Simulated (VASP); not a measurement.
## S: single point with PBE

S:

```xyz
2
Lattice="3.3424 0.0000 0.0000 -1.6712 2.8946 0.0000 0.0000 0.0000 3.5334" Properties=species:S:1:pos:R:3 pbc="T T T"
S     0.0000    1.9297    0.8833
S     1.6712    0.9649    2.6500
```

This isn't the form of S at room conditions, which is orthorhombic, of S8 rings.

```
Program                : VASP 6.6.1
Task                   : single point
Functional             : PBE
Potentials or basis    : VASP PAW PBE potentials, release 64 (S)
Cutoff                 : 500 eV
k mesh                 : 6 × 6 × 6
Occupations            : gaussian, width 0.1 eV
Spin                   : no spin polarisation
Dipole correction      : no
Further INCAR settings : ALGO = Normal; EDIFF = 1e-06; NBANDS = 13
```

```
Pressure               : -0.2 GPa
Band gap on the k mesh : zero (bands 6 and 7 overlap by 2.26 eV)
```

Stress tensor (GPa, compression positive):
```
-0.09  0.00  0.00
 0.00 -0.09  0.00
 0.00  0.00 -0.39
```

Levels at points of the mesh, in eV from the Fermi level:
```
           k point  band 2  band 3  band 4  band 5  band 6  band 7  band 8  band 9  band 10  band 11
(0.00, 0.00, 0.00)   -9.06   -5.28   -2.38   -2.38    0.93    0.93    3.74    4.42     9.20    10.70
(0.50, 0.00, 0.00)  -12.17   -4.15   -4.10   -2.99   -0.72   -0.57    2.48    4.24     9.68    10.60
(0.00, 0.00, 0.50)  -14.12   -0.60   -0.60   -0.60   -0.60   -0.45   -0.45    8.42     8.42     8.42
(0.50, 0.00, 0.50)  -12.51   -6.85   -6.85   -1.77   -1.77    1.34    1.34    9.56     9.56    14.41
```

Wall time 11 s on 1 thread of Intel Xeon 8259CL, with other jobs on the host, peak memory 0.14 GiB.

Caveat: the k points lie up to 0.36 Å⁻¹ apart, too coarse for converged energies and pressures of a metal.
